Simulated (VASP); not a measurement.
Set up this calculation in VASP 6.6.1, as the native input.

```
Task                   : single point
Functional             : PBEsol
Potentials or basis    : VASP PAW PBE potentials, release 64 (Si)
Cutoff                 : 520 eV
k mesh                 : 7 × 7 × 1
Occupations            : fermi-dirac, width 0.02 eV
Spin                   : no spin polarisation
Dipole correction      : yes
Electric field (eV/Å)  : -0.5 eV/Å
Further INCAR settings : ALGO = Normal; EDIFF = 1e-06; NBANDS = 11; EFIELD = -0.5
```

The structure of Si lies in POSCAR:

```
Si
1.0
    3.8424174389      0.0000000000      0.0000000000
    0.0000000000      3.8424174389      0.0000000000
    0.0000000000      0.0000000000     17.3585000000
Si
2
Direct
    0.7500000000      0.0000000000      0.4662267901
    0.2500000000      0.0000000000      0.5337732099
```

One way to write it, as run:

INCAR

```
ALGO     = Normal         # electronic algorithm
DIPOL    = 0.5 0.5 0.500
EDIFF    = 1E-6           # SCF threshold, eV
EFIELD   = -0.5         
ENCUT    = 520            # plane-wave cutoff, eV
GGA      = PS             # functional
IDIPOL   = 3            
ISIF     = 2              # what is computed and relaxed
ISMEAR   = -1             # smearing method
LASPH    = True           # aspherical terms in the spheres
LCHARG   = False          # write CHGCAR
LDIPOL   = True         
LREAL    = False          # projectors in reciprocal space
LWAVE    = False          # write WAVECAR
NBANDS   = 11             # bands
NELM     = 60             # most SCF steps
PREC     = Accurate       # precision mode
SIGMA    = 0.02           # smearing width, eV
```

KPOINTS

```
k-points
0
Gamma
  7 7 1
```

Potentials or basis: VASP PAW PBE potentials, release 64 (Si).

Run with:

```sh
$ cat potpaw_PBE.64/Si/POTCAR > POTCAR
$ mpirun -np 1 vasp_std > vasp.out
```

It gave:

```
Largest force          : 0.018 eV/Å
Band gap on the k mesh : zero (bands 4 and 5 overlap by 0.50 eV)
```

Caveat: the PAW data sets were made with another functional, which shifts forces and pressure a little.

Wall time 57 s on 1 thread of Intel(R) Xeon(R) Platinum 8488C (Sapphire Rapids), with other jobs on the host, peak memory 0.35 GiB.
